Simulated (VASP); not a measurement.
Input of a VASP 6.6.1 run:

File INCAR:

```
SYSTEM = NbH
ALGO = Normal ; EDIFF = 1E-6
ENCUT = 520 ; GGA = PS
ISIF = 2 ; ISMEAR = 0
LASPH = .TRUE. ; LCHARG = .FALSE.
LREAL = .FALSE. ; LWAVE = .FALSE.
NBANDS = 22 ; NELM = 80
PREC = Accurate ; SIGMA = 0.1
```

The input KPOINTS:

```
k-points
0
G
  14 14 12
  0 0 0
```

The input POSCAR:

```
NbH
1.0
    3.0505485958      0.0000000000      0.0000000000
    0.0000000000      3.0505485958      0.0000000000
    0.0000000000      0.0000000000      4.1876803312
Nb H
2 2
Direct
    0.0000000000      0.0000000000      0.0000000000
    0.5000000000      0.5000000000      0.5000000000
    0.0000000000      0.0000000000      0.5000000000
    0.5000000000      0.5000000000      0.0000000000
```

Potentials or basis: VASP PAW PBE potentials, release 64 (Nb_sv, H).

Launch:

```bash
$ cat potpaw_PBE.64/Nb_sv/POTCAR potpaw_PBE.64/H/POTCAR > POTCAR
$ mpirun -np 1 vasp_std > vasp.out
```

(1) Predict the band gap on the k mesh.

(2) Estimate the pressure.

Answers

(1) zero (bands 14 and 15 overlap by 2.82 eV).

(2) 1.1 GPa.

Caveat: the cell differs from its parent crystal (biaxial strain in the a-b plane: -4.0 %, then relaxed in part); the PAW data sets were made with another functional, which shifts forces and pressure a little.

The PBEsol single point behind this (4 atoms in its input) took 71 s of wall time on one MPI rank of Intel Xeon Platinum 8488C (Sapphire Rapids). The host was shared with other jobs, which can slow a run.
